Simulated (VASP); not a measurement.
# Hg (Pm-3m) in VASP: single point with PBE

Aim: the single point of Hg with PBE.

Program: VASP 6.6.1. These are calculated values, not measurements. Logs are shortened: lines on timing, memory, paths and dates and some standing lists are left out, and cuts for length are marked.

## Step 1: The cell of the first run

It takes space group Pm-3m (No. 221, cubic). The conventional cell has a = 3.101 Å, b = 3.101 Å, c = 3.101 Å, α = 90.00°, β = 90.00°, γ = 90.00°. Hg (site symmetry m-3m) has 6 Hg at 3.10 Å within 4.1 Å.

## Step 2: Single point, PBE, collinear spin, zero start

File INCAR:

```
SYSTEM = Hg
ALGO = Normal
EDIFF = 1E-6
ENCUT = 500
GGA = PE
GGA_COMPAT = .FALSE.
ISIF = 2
ISMEAR = -1
ISPIN = 2
LASPH = .TRUE.
LCHARG = .FALSE.
LORBIT = 11
LREAL = .FALSE.
LWAVE = .FALSE.
MAGMOM = 0
NBANDS = 16
NELM = 200
PREC = Accurate
SIGMA = 0.08
```

File KPOINTS:

```
k-points
0
G
  12 12 12
  0 0 0
```

File POSCAR:

```
Hg
1.0
    3.1006104641      0.0000000000      0.0000000000
    0.0000000000      3.1006104641      0.0000000000
    0.0000000000      0.0000000000      3.1006104641
Hg
1
Direct
    0.0000000000      0.0000000000      0.0000000000
```

Potentials or basis: VASP PAW PBE potentials, release 64 (Hg).

The run is started by

```sh
$ cat potpaw_PBE.64/Hg/POTCAR > POTCAR
$ mpirun -np 1 vasp_std > vasp.out
```

OUTCAR:

```text
SYSTEM = Hg
   EDIFF = 1E-6
   ENCUT = 500
   GGA = PE
   ISIF = 2
   ISMEAR = -1
   ISPIN = 2
   LASPH = .TRUE.
   LORBIT = 11
   LREAL = .FALSE.
   NELM = 200
   PREC = Accurate

 ion  position               nearest neighbor table
   1  0.000  0.000  0.000-

  LATTYP: Found a simple cubic cell.
 ALAT       =     3.1006104641

  Lattice vectors:

 A1 = (   3.1006104641,   0.0000000000,   0.0000000000)
 A2 = (   0.0000000000,   3.1006104641,   0.0000000000)
 A3 = (   0.0000000000,   0.0000000000,   3.1006104641)

Analysis of symmetry for initial positions (statically):
=====================================================================
 Subroutine PRICEL returns:
 Original cell was already a primitive cell.

 Routine SETGRP: Setting up the symmetry group for a
 simple cubic supercell.

 Subroutine GETGRP returns: Found 48 space group operations
 (whereof 48 operations were pure point group operations)
 out of a pool of 48 trial point group operations.

The static configuration has the point symmetry O_h .

Analysis of symmetry for dynamics (positions and initial velocities):
=====================================================================
 Subroutine PRICEL returns:
 Original cell was already a primitive cell.

 Routine SETGRP: Setting up the symmetry group for a
 simple cubic supercell.

 Subroutine GETGRP returns: Found 48 space group operations
 (whereof 48 operations were pure point group operations)
 out of a pool of 48 trial point group operations.

The dynamic configuration has the point symmetry O_h .

Analysis of structural, dynamic, and magnetic symmetry:
=====================================================================
 Subroutine PRICEL returns:
 Original cell was already a primitive cell.

 Routine SETGRP: Setting up the symmetry group for a
 simple cubic supercell.

 Subroutine GETGRP returns: Found 48 space group operations
 (whereof 48 operations were pure point group operations)
 out of a pool of 48 trial point group operations.

The overall configuration has the point symmetry O_h .

 Subroutine INISYM returns: Found 48 space group operations
 (whereof 48 operations are pure point group operations),
 and found     1 'primitive' translations

----------------------------------------------------------------------------------------

                                     Primitive cell

  volume of cell :      29.8086

[... 102 lines left out ...]
   EFERMI_NEDOS =   21; number of points for ismear=-14 and -15
   IALGO  =     38    algorithm
   IMIX   =      4    mixing-type and parameters
     AMIX     =   0.40;   BMIX     =  1.00
     AMIX_MAG =   1.60;   BMIX_MAG =  1.00
  volume/ion in A,a.u.               =      29.81       201.16
  Fermi-wavevector in a.u.,A,eV,Ry     =   1.208801  2.284302 19.880821  1.461199
  Thomas-Fermi vector in A             =   2.344397
   LORBIT       =     11    0 simple, 1 ext, 2 COOP (PROOUT), +10 PAW based schemes
   GGA     = PE    functional components
   LHFCALC =     F    Hartree Fock is set to
   AEXX    =    0.0000 exact exchange contribution
   IVDW    =     0    specifies the selected vdW correction
   LEPSILON=     F    determine dielectric tensor
   LRPA    =     F    only Hartree local field effects (RPA)
 spin polarized calculation
  energy-cutoff  :      500.00
  volume of cell :       29.81
 maximum number of plane-waves:       772
 NGX is ok and might be reduce to    24

 number of electron      11.9999995 magnetization      -0.0000018

 number of electron      11.9999995 magnetization       0.0000022

 Free energy of the ion-electron system (eV)
  ---------------------------------------------------
  ext. energy  EPLUGINS =         0.00000000
  ---------------------------------------------------
  free energy    TOTEN  =        -0.16519443 eV

  energy without entropy =       -0.15646852  energy(sigma->0) =       -0.16083148

 E-fermi :   1.3086     XC(G=0):  -9.5148

 val. band max:        1.2800920849   @ k =   0.4167   0.0833   0.0000
 cond. band min:       1.3690796477   @ k =   0.5000   0.4167   0.2500
 fundamental gap:      0.0889875629
 Fermi energy:         1.3085650787

 spin component 1

 k-point     1 :       0.0000    0.0000    0.0000
  band No.  band energies     occupation
      1      -6.4173      1.00000
      2      -6.3189      1.00000
      3      -6.3189      1.00000
      4      -4.6018      1.00000
      5      -4.6018      1.00000
      6      -4.6018      1.00000
[... 435 lines left out ...]
      5      -4.6383      1.00000
      6      -1.1813      1.00000
[... 8 lines left out ...]
     15      23.6886      0.00000
     16      25.9702      0.00000

 [... further k-points ...]

 spin component 2

 k-point     1 :       0.0000    0.0000    0.0000
  band No.  band energies     occupation
      1      -6.4173      1.00000
      2      -6.3189      1.00000
      3      -6.3189      1.00000
      4      -4.6018      1.00000
      5      -4.6018      1.00000
      6      -4.6018      1.00000
[... 435 lines left out ...]
      5      -4.6383      1.00000
      6      -1.1813      1.00000
[... 8 lines left out ...]
     15      23.6886      0.00000
     16      25.9619      0.00000

 [... further k-points ...]

------------------------ aborting loop because EDIFF is reached ----------------------------------------

  FORCE on cell =-STRESS in cart. coord.  units (eV):
  Direction    XX          YY          ZZ          XY          YZ          ZX
  --------------------------------------------------------------------------------------
  -------------------------------------------------------------------------------------
  Total        0.0262051      0.0262051      0.0262051      0.0000000     -0.0000000      0.0000000
  in kB        1.4084945      1.4084945      1.4084945      0.0000000     -0.0000000      0.0000000
  external PRESSURE =       1.4084945 kB  Pullay stress =       0.0000000 kB

 VOLUME and BASIS-vectors are now :
 -----------------------------------------------------------------------------
  energy-cutoff  :      500.00
  volume of cell :       29.81
      direct lattice vectors                 reciprocal lattice vectors
     3.100610464  0.000000000  0.000000000     0.322517134  0.000000000  0.000000000
     0.000000000  3.100610464  0.000000000     0.000000000  0.322517134  0.000000000
     0.000000000  0.000000000  3.100610464     0.000000000  0.000000000  0.322517134

 POSITION                                       TOTAL-FORCE (eV/Angst)
 -----------------------------------------------------------------------------------
      0.00000      0.00000      0.00000         0.000000      0.000000      0.000000
 -----------------------------------------------------------------------------------
    total drift:                                0.000000      0.000000      0.000000

  FREE ENERGIE OF THE ION-ELECTRON SYSTEM (eV)
  ---------------------------------------------------
  free  energy   TOTEN  =        -0.1651944334 eV

  energy  without entropy=       -0.1564685204  energy(sigma->0) =       -0.16083148

 total charge

# of ion       s       p       d       tot
------------------------------------------
    1        0.920   0.185   9.330  10.435

 magnetization (x)

# of ion       s       p       d       tot
------------------------------------------
    1       -0.000  -0.000  -0.000  -0.000
```

OSZICAR:

```text
N       E                     dE             d eps       ncg     rms          rms(c)
DAV:   1     0.764877813924E+02    0.76488E+02   -0.59386E+03  5616   0.674E+02
DAV:   2     0.138625393155E+01   -0.75102E+02   -0.69357E+02  6664   0.184E+02
DAV:   3    -0.190026066403E+00   -0.15763E+01   -0.15755E+01  6384   0.282E+01
DAV:   4    -0.191866370683E+00   -0.18403E-02   -0.18403E-02  6960   0.105E+00
DAV:   5    -0.191869720540E+00   -0.33499E-05   -0.33500E-05  6560   0.408E-02    0.238E+00
DAV:   6    -0.166749105737E+00    0.25121E-01   -0.50904E-02  6800   0.209E+00    0.189E+00
DAV:   7    -0.165108681478E+00    0.16404E-02   -0.63222E-03  6768   0.622E-01    0.930E-01
DAV:   8    -0.165161213262E+00   -0.52532E-04   -0.85482E-04  5912   0.268E-01    0.364E-02
DAV:   9    -0.165187041049E+00   -0.25828E-04   -0.12182E-05  6488   0.236E-02    0.147E-02
DAV:  10    -0.165194444432E+00   -0.74034E-05   -0.77691E-06  6112   0.203E-02    0.142E-03
DAV:  11    -0.165194433435E+00    0.10997E-07   -0.70580E-08  5008   0.147E-03
   1 F= -.16519443E+00 E0= -.16083148E+00  d E =-.872591E-02  mag=     0.0000
```

Run time: 36 s. Hardware: 1 thread of Intel Xeon (Emerald Rapids), shared host; peak memory 0.18 GiB.

What came out:

- Free energy: -0.1652 eV
- Pressure: 0.1 GPa
- Band gap on the k mesh: zero (filled and empty bands overlap)
- Net moment: 0.00 μB per cell
- Valence electrons inside the program's atomic spheres: Hg 10.44

Caveat: spin-orbit coupling is left out, which moves the levels of the heavy elements.

The gap in the log of VASP goes by the Fermi energy; the results here count the filled bands.